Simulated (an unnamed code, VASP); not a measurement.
## Ge: VASP beside the unnamed code

```
Ge
1.0
     0.00000    2.88000    2.88000
     2.88000    0.00000    2.88000
     2.88000    2.88000    0.00000
Ge
2
Cartesian
  0.0000 0.0000 0.0000
  1.4400 1.4400 1.4400
```

Alike in both runs: task single point; functional HSE06; k mesh 6 × 6 × 6; occupations fermi-dirac, width 0.02 eV; no spin polarisation.

```csv
,VASP,unnamed code
version,VASP 6.6.1,unnamed-code development build
potentials or method,"VASP PAW PBE potentials, release 64 (Ge_d), cutoff 410 eV","plane waves, PAW datasets (generated hard set"
valence electrons in the cell,28,28
```

|  | VASP | unnamed code | unnamed code less VASP |
| --- | --- | --- | --- |
| gap on the k mesh at the Fermi level (eV) | 0.33 | 0.33 | 0.000 |

With one functional, cell and mesh, what is left measures potentials, basis and numerics.

The command was `mpirun -np 1 vasp_std > vasp.out`.
